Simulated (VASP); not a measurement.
Wanted: the native input for a VASP 6.6.1 run.

```
Task                   : single point
Functional             : PBEsol
Potentials or basis    : VASP PAW PBE potentials, release 64 (Au, Al)
Cutoff                 : 520 eV
k mesh                 : 9 × 9 × 9
Occupations            : fermi-dirac, width 0.05 eV
Spin                   : no spin polarisation
Dipole correction      : no
Further INCAR settings : ALGO = Fast; EDIFF = 1e-07; NBANDS = 18
```

The structure of Al3Au lies in POSCAR:

```
Al3Au
1.0
   -2.0098500047      2.0098500047      4.0099772615
    2.0098500047     -2.0098500047      4.0099772615
    2.0098500047      2.0098500047     -4.0099772615
Au Al
1 3
Direct
    0.0000000000      0.0000000000      0.0000000000
    0.5000000000      0.5000000000      0.0000000000
    0.2500000000      0.7500000000      0.5000000000
    0.7500000000      0.2500000000      0.5000000000
```

The input as run:

INCAR

```
ALGO = Fast
EDIFF = 1E-7
ENCUT = 520
GGA = PS
ISIF = 2
ISMEAR = -1
LASPH = True
LCHARG = True
LELF = True
LREAL = False
LVHAR = True
LWAVE = False
NBANDS = 18
NELM = 80
PREC = Accurate
SIGMA = 0.05
```

KPOINTS

```
k-points
0
Gamma
  9 9 9
```

Potentials or basis: VASP PAW PBE potentials, release 64 (Au, Al).

Run with:

```bash
$ cat potpaw_PBE.64/Au/POTCAR potpaw_PBE.64/Al/POTCAR > POTCAR
$ mpirun -np 1 vasp_std > vasp.out
```

It gave:

- Pressure: -0.1 GPa
- Band gap on the k mesh: zero (bands 10 and 11 overlap by 3.11 eV)

Caveat: the PAW data sets were made with another functional, which shifts forces and pressure a little; spin-orbit coupling is left out, which moves the levels of the heavy elements.

It took 77 s on 1 thread of Intel(R) Xeon(R) 6975P-C (Granite Rapids) (shared host), peak memory 0.29 GiB.
